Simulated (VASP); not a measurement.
# Si2W in VASP: single point with PBE

Aim: the single point of Si2W with PBE.

Program: VASP 6.6.1. These are calculated values, not measurements. Logs are shortened: lines on timing, memory, paths and dates and some standing lists are left out, and cuts for length are marked.

### Step 1. The cell of the first run

The cell holds a slab with vacuum, 9 atoms: a = 3.229 Å, b = 3.229 Å, c = 25.470 Å, α = 90.00°, β = 90.00°, γ = 90.00°.

### Step 2. Single point, PBE

File INCAR:

```
SYSTEM = Si2W
PREC = Accurate
ENCUT = 400
EDIFF = 1E-6
ISMEAR = 0
SIGMA = 0.1
LREAL = .False.
LASPH = .True.
NELM = 120
ALGO = Normal
ISIF = 2
LWAVE = .False.
LCHARG = .True.
LDIPOL = .True.
IDIPOL = 3
DIPOL = 0.5 0.5 0.500
GGA = PE
LELF = .True.
LVHAR = .True.
LVACPOTAV = .True.
NBANDS = 43
GGA_COMPAT = .False.
NELMDL = -8
```

File KPOINTS:

```
regular mesh
0
Gamma
  11 11 1
  0 0 0
```

File POSCAR:

```
Si2W
1.0
    3.2291363681      0.0000000000      0.0000000000
    0.0000000000      3.2291363681      0.0000000000
    0.0000000000      0.0000000000     25.4697396020
Si W
6 3
Direct
    0.0000000000      0.0000000000      0.2970396220
    0.0000000000      0.0000000000      0.3969765865
    0.5000000000      0.5000000000      0.4482859995
    0.5000000000      0.5000000000      0.5517140018
    0.0000000000      0.0000000000      0.6030234149
    0.0000000000      0.0000000000      0.7029603772
    0.5000000000      0.5000000000      0.3466561634
    0.0000000000      0.0000000000      0.4999999979
    0.5000000000      0.5000000000      0.6533438368
```

Potentials or basis: VASP PAW PBE potentials, release 64 (Si, W_sv).

Command:

```sh
$ cat potpaw_PBE.64/Si/POTCAR potpaw_PBE.64/W_sv/POTCAR > POTCAR
$ mpirun -np 1 vasp_std > vasp.out
```

OUTCAR:

```text
SYSTEM = Si2W
   PREC = Accurate
   ENCUT = 400
   EDIFF = 1E-6
   ISMEAR = 0
   LREAL = .False.
   LASPH = .True.
   NELM = 120
   ISIF = 2
   GGA = PE
   NELMDL = -8

 ion  position               nearest neighbor table
   1  0.000  0.000  0.297-   2 2.55   7 2.61   7 2.61   7 2.61   7 2.61
   2  0.000  0.000  0.397-   1 2.55   7 2.62   7 2.62   7 2.62   7 2.62   8 2.62   3 2.63   3 2.63
                             3 2.63   3 2.63
   3  0.500  0.500  0.448-   7 2.59   2 2.63   2 2.63   2 2.63   2 2.63   4 2.63   8 2.64   8 2.64
                             8 2.64   8 2.64
   4  0.500  0.500  0.552-   9 2.59   5 2.63   5 2.63   5 2.63   5 2.63   3 2.63   8 2.64   8 2.64
                             8 2.64   8 2.64
   5  0.000  0.000  0.603-   6 2.55   9 2.62   9 2.62   9 2.62   9 2.62   8 2.62   4 2.63   4 2.63
                             4 2.63   4 2.63
   6  0.000  0.000  0.703-   5 2.55   9 2.61   9 2.61   9 2.61   9 2.61
   7  0.500  0.500  0.347-   3 2.59   1 2.61   1 2.61   1 2.61   1 2.61   2 2.62   2 2.62   2 2.62
                             2 2.62
   8  0.000  0.000  0.500-   2 2.62   5 2.62   3 2.64   3 2.64   3 2.64   3 2.64   4 2.64   4 2.64
                             4 2.64   4 2.64
   9  0.500  0.500  0.653-   4 2.59   6 2.61   6 2.61   6 2.61   6 2.61   5 2.62   5 2.62   5 2.62
                             5 2.62

  LATTYP: Found a simple tetragonal cell.
 ALAT       =     3.2291363681
 C/A-ratio  =     7.8874772381

  Lattice vectors:

 A1 = (   3.2291363681,   0.0000000000,   0.0000000000)
 A2 = (   0.0000000000,   3.2291363681,   0.0000000000)
 A3 = (   0.0000000000,   0.0000000000,  25.4697396020)

Analysis of symmetry for initial positions (statically):
=====================================================================
 Subroutine PRICEL returns:
 Original cell was already a primitive cell.

 Routine SETGRP: Setting up the symmetry group for a
 simple tetragonal supercell.

 Subroutine GETGRP returns: Found 16 space group operations
 (whereof 16 operations were pure point group operations)
 out of a pool of 16 trial point group operations.

The static configuration has the point symmetry D_4h.

Analysis of symmetry for dynamics (positions and initial velocities):
=====================================================================
 Subroutine PRICEL returns:
 Original cell was already a primitive cell.

 Routine SETGRP: Setting up the symmetry group for a
 simple tetragonal supercell.

 Subroutine GETGRP returns: Found 16 space group operations
 (whereof 16 operations were pure point group operations)
 out of a pool of 16 trial point group operations.

The dynamic configuration has the point symmetry D_4h.

 Subroutine INISYM returns: Found 16 space group operations
 (whereof 16 operations are pure point group operations),
 and found     1 'primitive' translations

----------------------------------------------------------------------------------------

                                     Primitive cell

  volume of cell :     265.5812

  direct lattice vectors                    reciprocal lattice vectors
     3.229136368  0.000000000  0.000000000     0.309680325  0.000000000  0.000000000
     0.000000000  3.229136368  0.000000000     0.000000000  0.309680325  0.000000000
     0.000000000  0.000000000 25.469739602     0.000000000  0.000000000  0.039262278

  length of vectors
     3.229136368  3.229136368 25.469739602     0.309680325  0.309680325  0.039262278

  position of ions in fractional coordinates (direct lattice)
     0.000000000  0.000000000  0.297039622
     0.000000000  0.000000000  0.396976587
     0.500000000  0.500000000  0.448286000
     0.500000000  0.500000000  0.551714002
     0.000000000  0.000000000  0.603023415
     0.000000000  0.000000000  0.702960377
     0.500000000  0.500000000  0.346656163
     0.000000000  0.000000000  0.499999998
     0.500000000  0.500000000  0.653343837

  ion indices of the primitive-cell ions
   primitive index   ion index
                 1           1
                 2           2
                 3           3
                 4           4
                 5           5
                 6           6
                 7           7
                 8           8
                 9           9

----------------------------------------------------------------------------------------

 KPOINTS: regular mesh

Automatic generation of k-mesh.
 Grid dimensions read from file:
 generate k-points for:   11   11    1

 Generating k-lattice:

  Cartesian coordinates                     Fractional coordinates (reciprocal lattice)
     0.028152757  0.000000000  0.000000000     0.090909091  0.000000000  0.000000000
     0.000000000  0.028152757  0.000000000     0.000000000  0.090909091  0.000000000
     0.000000000  0.000000000  0.039262278     0.000000000  0.000000000  1.000000000

  Length of vectors
     0.028152757  0.028152757  0.039262278

  Shift w.r.t. Gamma in fractional coordinates (k-lattice)
     0.000000000  0.000000000  0.000000000

 Subroutine IBZKPT returns following result:
 ===========================================

 Found     21 irreducible k-points:

 Following reciprocal coordinates:
            Coordinates               Weight
  0.000000  0.000000  0.000000      1.000000
  0.090909  0.000000  0.000000      4.000000
  0.181818  0.000000  0.000000      4.000000
  0.272727  0.000000  0.000000      4.000000
  0.363636  0.000000  0.000000      4.000000
  0.454545  0.000000  0.000000      4.000000
[... 13 lines left out ...]
  0.454545  0.363636  0.000000      8.000000
  0.454545  0.454545  0.000000      4.000000
   k-points           NKPTS =     21   k-points in BZ     NKDIM =     21   number of bands    NBANDS=     43
   number of dos      NEDOS =    301   number of ions     NIONS =      9
   total plane-waves  NPLWV =  96768
   dimension x,y,z NGX =    24 NGY =   24 NGZ =  168
   dimension x,y,z NGXF=    48 NGYF=   48 NGZF=  336
   ions per type =               6   3
   NGX,Y,Z   is equivalent  to a cutoff of  12.36, 12.36, 10.97 a.u.
   NGXF,Y,Z  is equivalent  to a cutoff of  24.71, 24.71, 21.93 a.u.
 SYSTEM =  Si2W
   PREC   = accura    normal or accurate (medium, high low for compatibility)
   ISTART =      0    job   : 0-new  1-cont  2-samecut
   ICHARG =      2    charge: 1-file 2-atom 10-const
   ISPIN  =      1    spin polarized calculation?
   LNONCOLLINEAR =      F non collinear calculations
   LSORBIT =      F    spin-orbit coupling
   LASPH  =      T    aspherical Exc in radial PAW
   ENCUT  =  400.0 eV  29.40 Ry    5.42 a.u.   5.27  5.27 41.53*2*pi/ulx,y,z
   NELM   =    120;   NELMIN=  2; NELMDL= -8     # of ELM steps
   EDIFF  = 0.1E-05   stopping-criterion for ELM
   LREAL  =      F    real-space projection
   EDIFFG = 0.1E-04   stopping-criterion for IOM
   NSW    =      0    number of steps for IOM
   IBRION =     -1    ionic relax: 0-MD 1-quasi-New 2-CG
   NFREE  =      0    steps in history (QN), initial steepest desc. (CG)
   ISIF   =      2    stress and relaxation
   ISYM   =      2    0-nonsym 1-usesym 2-fastsym
   POTIM  = 0.5000    time-step for ionic-motion
   TEBEG  =    0.0;   TEEND  =   0.0 temperature during run
   PSTRESS=    0.0 pullay stress
   NELECT =      66.0000    total number of electrons
   NUPDOWN=      -1.0000    fix difference up-down
   EMIN   =  10.00;   EMAX   =-10.00  energy-range for DOS
   EFERMI =   0.00;   METHOD = LEGACY
   ISMEAR =     0;   SIGMA  =   0.10  broadening in eV -4-tet -1-fermi 0-gaus
   EFERMI_NEDOS =   21; number of points for ismear=-14 and -15
   IALGO  =     38    algorithm
   IMIX   =      4    mixing-type and parameters
     AMIX     =   0.40;   BMIX     =  1.00
     AMIX_MAG =   1.60;   BMIX_MAG =  1.00
  volume/ion in A,a.u.               =      29.51       199.14
  Fermi-wavevector in a.u.,A,eV,Ry     =   1.029257  1.945013 14.413596  1.059369
  Thomas-Fermi vector in A             =   2.163295
   LORBIT       =      0    0 simple, 1 ext, 2 COOP (PROOUT), +10 PAW based schemes
   GGA     = PE    functional components
   LHFCALC =     F    Hartree Fock is set to
   AEXX    =    0.0000 exact exchange contribution
   IVDW    =     0    specifies the selected vdW correction
   LEPSILON=     F    determine dielectric tensor
   LRPA    =     F    only Hartree local field effects (RPA)
 non-spin polarized calculation
 Gauss-broadening in eV      SIGMA  =   0.10
  energy-cutoff  :      400.00
  volume of cell :      265.58
 maximum number of plane-waves:      4883
 NGX is ok and might be reduce to    24

 dipolmoment           0.000000      0.000000     -0.000000 electrons x Angstroem

 number of electron      65.9999999 magnetization

 dipolmoment           0.000000      0.000000      0.000000 electrons x Angstroem

 Free energy of the ion-electron system (eV)
  ---------------------------------------------------
  ext. energy  EPLUGINS =         0.00000000
  ---------------------------------------------------
  free energy    TOTEN  =       -71.19550254 eV

  energy without entropy =      -71.17299279  energy(sigma->0) =      -71.18424767

 E-fermi :   2.9962     XC(G=0):  -6.5800

 val. band max:        2.9951957694   @ k =   0.4545   0.0909   0.0000
 cond. band min:       3.0189167360   @ k =   0.3636   0.0000   0.0000
 fundamental gap:      0.0237209666
 Fermi energy:         2.9962059179

 k-point     1 :       0.0000    0.0000    0.0000
  band No.  band energies     occupation
      1     -70.7472      2.00000
      2     -70.7471      2.00000
      3     -70.6896      2.00000
      4     -34.9872      2.00000
      5     -34.9864      2.00000
      6     -34.9780      2.00000
[... 35 lines left out ...]
     42       5.9106      0.00000
     43       6.6212      0.00000
[... 879 lines left out ...]
      3     -70.6761      2.00000
      4     -35.1504      2.00000
      5     -35.1503      2.00000
      6     -35.1499      2.00000
[... 35 lines left out ...]
     42       6.4885      0.00000
     43       6.9097      0.00000

------------------------ aborting loop because EDIFF is reached ----------------------------------------

  FORCE on cell =-STRESS in cart. coord.  units (eV):
  Direction    XX          YY          ZZ          XY          YZ          ZX
  --------------------------------------------------------------------------------------
  -------------------------------------------------------------------------------------
  Total       -0.8363018     -0.8363018      0.0633268      0.0000000      0.0000000     -0.0000000
  in kB       -5.0451759     -5.0451759      0.3820329      0.0000000      0.0000000     -0.0000000
  external PRESSURE =      -3.2361063 kB  Pullay stress =       0.0000000 kB

 VOLUME and BASIS-vectors are now :
 -----------------------------------------------------------------------------
  energy-cutoff  :      400.00
  volume of cell :      265.58
      direct lattice vectors                 reciprocal lattice vectors
     3.229136368  0.000000000  0.000000000     0.309680325  0.000000000  0.000000000
     0.000000000  3.229136368  0.000000000     0.000000000  0.309680325  0.000000000
     0.000000000  0.000000000 25.469739602     0.000000000  0.000000000  0.039262278

 POSITION                                       TOTAL-FORCE (eV/Angst)
 -----------------------------------------------------------------------------------
      0.00000      0.00000      7.56552         0.000000     -0.000000     -0.009553
      0.00000      0.00000     10.11089         0.000000     -0.000000     -0.010446
      1.61457      1.61457     11.41773         0.000000      0.000000     -0.014909
      1.61457      1.61457     14.05201        -0.000000      0.000000      0.014909
      0.00000      0.00000     15.35885         0.000000     -0.000000      0.010446
      0.00000      0.00000     17.90422         0.000000     -0.000000      0.009553
      1.61457      1.61457      8.82924         0.000000      0.000000      0.007874
      0.00000      0.00000     12.73487         0.000000     -0.000000      0.000000
      1.61457      1.61457     16.64050        -0.000000      0.000000     -0.007874
 -----------------------------------------------------------------------------------
    total drift:                                0.000000      0.000000      0.000091

  FREE ENERGIE OF THE ION-ELECTRON SYSTEM (eV)
  ---------------------------------------------------
  free  energy   TOTEN  =       -71.1955025407 eV

  energy  without entropy=      -71.1729927950  energy(sigma->0) =      -71.18424767

 vacuum level on the upper side and lower side of the slab         7.481         7.481
```

Wall time 4.9 min (1 thread of Intel Xeon (Emerald Rapids), shared host); peak memory 0.36 GiB.

What came out:

* Free energy: -71.1955 eV
* Largest force: 0.015 eV/Å
* Band gap on the k mesh: zero (bands 33 and 34 overlap by 0.82 eV)

Forces in eV/Å, atoms in the order of the input:
```
Si   0.000  0.000 -0.010
Si   0.000  0.000 -0.010
Si   0.000  0.000 -0.015
Si   0.000  0.000  0.015
Si   0.000  0.000  0.010
Si   0.000  0.000  0.010
W    0.000  0.000  0.008
W    0.000  0.000  0.000
W    0.000  0.000 -0.008
```

Caveat: spin-orbit coupling is left out, which moves the levels of the heavy elements.

The gap in the log of VASP goes by the Fermi energy; the results here count the filled bands.